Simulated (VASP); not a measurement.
# P (Imma) in VASP: notebook

P is run at these levels: PBEsol+D3(BJ); tasks: single point.

Everything below comes from runs of VASP 6.6.1. Logs are shortened: lines on timing, memory, paths and dates and some standing lists are left out, and cuts for length are marked.

### Step 1. The cell of the first run

The structure is orthorhombic, space group Imma (No. 74). Conventional cell: a = 3.383 Å, b = 5.030 Å, c = 3.774 Å, α = 90.00°, β = 90.00°, γ = 90.00°. P (site symmetry mm2) has 6 P at 2.25 to 2.85 Å within 3.0 Å.

### Step 2. Single point, PBEsol+D3(BJ) (strain +0.0150 x Voigt [0, 0, 1, 0, 0, 0])

File INCAR:

```
  PREC = Accurate
  ENCUT = 520
  EDIFF = 1E-6
  ISMEAR = 0
  SIGMA = 0.15
  LREAL = False
  LASPH = True
  NELM = 80
  ALGO = Normal
  ISIF = 2
  LWAVE = False
  LCHARG = False
  GGA = PS
  IVDW = 12
  NBANDS = 12
```

File KPOINTS:

```
Automatic mesh
0
Gamma
  18 18 18
```

File POSCAR:

```
P
1.0
   -1.6915100431      2.5151650373      1.8868282978
    1.6915100431     -2.5151650373      1.8868282978
    1.6915100431      2.5151650373     -1.8868282978
P
2
Direct
    0.8033091100      0.0533091100      0.7500000000
    0.1966908900      0.9466908900      0.2500000000
```

Potentials or basis: VASP PAW PBE potentials, release 64 (P).

Launch:

```console
$ cat potpaw_PBE.64/P/POTCAR > POTCAR
$ mpirun -np 1 vasp_std > vasp.out
```

OUTCAR:

```text
PREC = Accurate
   ENCUT = 520
   EDIFF = 1E-6
   ISMEAR = 0
   LREAL = False
   LASPH = True
   NELM = 80
   ISIF = 2
   GGA = PS
   IVDW = 12
 IVDW          = 12

 ion  position               nearest neighbor table
   1  0.803  0.053  0.750-   2 2.25   2 2.25   2 2.55   2 2.55   2 2.85   2 2.85
   2  0.197  0.947  0.250-   1 2.25   1 2.25   1 2.55   1 2.55   1 2.85   1 2.85

  LATTYP: Found a body centered orthorhombic cell.
 ALAT       =     3.3830200862
 B/A-ratio  =     1.1154697576
 C/A-ratio  =     1.4869347348

  Lattice vectors:

 A1 = (   1.6915100431,  -2.5151650373,  -1.8868282978)
 A2 = (  -1.6915100431,  -2.5151650373,   1.8868282978)
 A3 = (  -1.6915100431,   2.5151650373,  -1.8868282978)

Analysis of symmetry for initial positions (statically):
=====================================================================
 Subroutine PRICEL returns:
 Original cell was already a primitive cell.

 Routine SETGRP: Setting up the symmetry group for a
 body centered orthorhombic supercell.

 Subroutine GETGRP returns: Found  8 space group operations
 (whereof  4 operations were pure point group operations)
 out of a pool of  8 trial point group operations.

The static configuration has the point symmetry C_2h.
 The point group associated with its full space group is D_2h.

Analysis of symmetry for dynamics (positions and initial velocities):
=====================================================================
 Subroutine PRICEL returns:
 Original cell was already a primitive cell.

 Routine SETGRP: Setting up the symmetry group for a
 body centered orthorhombic supercell.

 Subroutine GETGRP returns: Found  8 space group operations
 (whereof  4 operations were pure point group operations)
 out of a pool of  8 trial point group operations.

The dynamic configuration has the point symmetry C_2h.
 The point group associated with its full space group is D_2h.

 Subroutine INISYM returns: Found  8 space group operations
 (whereof  4 operations are pure point group operations),
 and found     1 'primitive' translations

----------------------------------------------------------------------------------------

                                     Primitive cell

  volume of cell :      32.1095

  direct lattice vectors                    reciprocal lattice vectors
    -1.691510043  2.515165037  1.886828298     0.000000000  0.198794112  0.264994966
     1.691510043 -2.515165037  1.886828298     0.295593870  0.000000000  0.264994966
     1.691510043  2.515165037 -1.886828298     0.295593870  0.198794112  0.000000000

  length of vectors
[... 95 lines left out ...]
   EMIN   =  10.00;   EMAX   =-10.00  energy-range for DOS
   EFERMI =   0.00;   METHOD = LEGACY
   ISMEAR =     0;   SIGMA  =   0.15  broadening in eV -4-tet -1-fermi 0-gaus
   EFERMI_NEDOS =   21; number of points for ismear=-14 and -15
   IALGO  =     38    algorithm
   IMIX   =      4    mixing-type and parameters
     AMIX     =   0.40;   BMIX     =  1.00
     AMIX_MAG =   1.60;   BMIX_MAG =  1.00
  volume/ion in A,a.u.               =      16.05       108.34
  Fermi-wavevector in a.u.,A,eV,Ry     =   1.109678  2.096988 16.754017  1.231385
  Thomas-Fermi vector in A             =   2.246221
   LORBIT       =      0    0 simple, 1 ext, 2 COOP (PROOUT), +10 PAW based schemes
   GGA     = PS    functional components
   LHFCALC =     F    Hartree Fock is set to
   AEXX    =    0.0000 exact exchange contribution
   IVDW    =    12    specifies the selected vdW correction
   LEPSILON=     F    determine dielectric tensor
   LRPA    =     F    only Hartree local field effects (RPA)
 non-spin polarized calculation
 Gauss-broadening in eV      SIGMA  =   0.15
  energy-cutoff  :      520.00
  volume of cell :       32.11
 maximum number of plane-waves:       881
   NGX = 13   NGY = 13   NGZ = 13

 number of electron      10.0000000 magnetization

 Free energy of the ion-electron system (eV)
  ---------------------------------------------------
  ext. energy  EPLUGINS =         0.00000000
  ---------------------------------------------------
  free energy    TOTEN  =       -11.54324329 eV

  energy without entropy =      -11.54069684  energy(sigma->0) =      -11.54197006

 E-fermi :   8.7682     XC(G=0): -10.9026

 val. band max:        8.7464731882   @ k =  -0.1667  -0.1111   0.0556
 cond. band min:       8.7734789926   @ k =   0.4444   0.2778   0.1111
 fundamental gap:      0.0270058045
 Fermi energy:         8.7681830055

 k-point     1 :       0.0000    0.0000    0.0000
  band No.  band energies     occupation
      1      -7.5404      2.00000
      2       5.5381      2.00000
      3       5.6144      2.00000
      4       6.0716      2.00000
      5       6.4730      2.00000
      6      10.1494      0.00000
      7      11.1670      0.00000
      8      12.7196      0.00000
      9      14.0066      0.00000
     10      15.2056      0.00000
     11      15.6774      0.00000
     12      15.7096      0.00000
[... 331 lines left out ...]
 k-point    24 :      -0.2778    0.0556    0.0000
  band No.  band energies     occupation
      1      -6.7007      2.00000
      2       1.0183      2.00000
      3       5.3196      2.00000
      4       6.5759      2.00000
      5       7.8937      2.00000
      6       9.9642      0.00000
      7      10.4588      0.00000
      8      11.4294      0.00000
      9      14.5030      0.00000
     10      15.0296      0.00000
     11      16.3260      0.00000
     12      19.2184      0.00000

 [... further k-points ...]

------------------------ aborting loop because EDIFF is reached ----------------------------------------

 Edisp (eV)   -0.70384

 E8    (eV) :    -0.4174

  FORCE on cell =-STRESS in cart. coord.  units (eV):
  Direction    XX          YY          ZZ          XY          YZ          ZX
  --------------------------------------------------------------------------------------
  -------------------------------------------------------------------------------------
  Total      -0.99499    -1.01739    -1.35920     0.00000     0.00000     0.00000
  in kB     -49.64729   -50.76482   -67.82035     0.00000     0.00000     0.00000
  external pressure =      -56.08 kB  Pullay stress =        0.00 kB

 VOLUME and BASIS-vectors are now :
 -----------------------------------------------------------------------------
  energy-cutoff  :      520.00
  volume of cell :       32.11
      direct lattice vectors                 reciprocal lattice vectors
    -1.691510043  2.515165037  1.886828298     0.000000000  0.198794112  0.264994966
     1.691510043 -2.515165037  1.886828298     0.295593870  0.000000000  0.264994966
     1.691510043  2.515165037 -1.886828298     0.295593870  0.198794112  0.000000000

 POSITION                                       TOTAL-FORCE (eV/Angst)
 -----------------------------------------------------------------------------------
      0.00000      3.77275      0.20117         0.000000     -0.000000     -0.184717
      1.69151     -1.25758      1.68566        -0.000000      0.000000      0.184717
 -----------------------------------------------------------------------------------
    total drift:                                0.000000     -0.000000     -0.000000

  FREE ENERGIE OF THE ION-ELECTRON SYSTEM (eV)
  ---------------------------------------------------
  free  energy   TOTEN  =       -12.2470823663 eV

  energy  without entropy=      -12.2445359189  energy(sigma->0) =      -12.24580914
```

OSZICAR:

```text
N       E                     dE             d eps       ncg     rms          rms(c)
DAV:   1     0.174967655549E+02    0.17497E+02   -0.44388E+03 20776   0.717E+02
DAV:   2    -0.105446887766E+02   -0.28041E+02   -0.26748E+02 27412   0.111E+02
DAV:   3    -0.115858570360E+02   -0.10412E+01   -0.10345E+01 27004   0.198E+01
DAV:   4    -0.115923624817E+02   -0.65054E-02   -0.65038E-02 24536   0.188E+00
DAV:   5    -0.115924126706E+02   -0.50189E-04   -0.50187E-04 27128   0.161E-01    0.670E+00
DAV:   6    -0.115597086825E+02    0.32704E-01   -0.10240E-02 24648   0.581E-01    0.396E+00
DAV:   7    -0.115432394629E+02    0.16469E-01   -0.18903E-02 24756   0.837E-01    0.924E-02
DAV:   8    -0.115432241131E+02    0.15350E-04   -0.21877E-03 24116   0.310E-01    0.785E-02
DAV:   9    -0.115432360018E+02   -0.11889E-04   -0.73689E-05 26280   0.596E-02    0.507E-02
DAV:  10    -0.115432432095E+02   -0.72077E-05   -0.69203E-06 24948   0.173E-02    0.990E-03
DAV:  11    -0.115432432850E+02   -0.75510E-07   -0.84875E-07 16508   0.597E-03
   1 F= -.12247082E+02 E0= -.12245809E+02  d E =-.254645E-02
```

stdout:

```text
POSCAR found type information on POSCAR P
 POSCAR found :  1 types and       2 ions
 scaLAPACK will be used
 -----------------------------------------------------------------------------
|                                                                             |
|                                                                             |
|     You enforced a specific xc type in the INCAR file but a different       |
|     I HOPE YOU KNOW WHAT YOU ARE DOING!                                     |
|                                                                             |
 -----------------------------------------------------------------------------

 LDA part: xc-table for (Slater+PW92), standard interpolation
 POSCAR, INCAR and KPOINTS ok, starting setup
 FFT: planning ... GRIDC
 FFT: planning ... GRID_SOFT
 FFT: planning ... GRID
 WAVECAR not read
 entering main loop
```

Wall time 99 s (1 thread of Intel Xeon 6975P-C (Granite Rapids), shared host); peak memory 0.36 GiB.

Results:

| Item | Value |
| --- | --- |
| Free energy | -12.2471 eV |
| Pressure | -5.6 GPa |
| Largest force | 0.185 eV/Å |
| Band gap on the k mesh | zero (bands 5 and 6 overlap by 0.99 eV) |
| Dispersion energy per atom | -0.352 eV |

Forces on the atoms (eV/Å):
```
P    0.000  0.000 -0.185
P    0.000  0.000  0.185
```

Stress tensor (GPa, compression positive):
```
-4.96  0.00  0.00
 0.00 -5.08  0.00
 0.00  0.00 -6.78
```

Caveat: the cell differs from its parent crystal (strain +0.0150 x Voigt [0, 0, 1, 0, 0, 0]); the cell stands under tension; the PAW data sets were made with another functional, which shifts forces and pressure a little.

[end of part 1 of 2]

The gap in the log of VASP goes by the Fermi energy; the results here count the filled bands.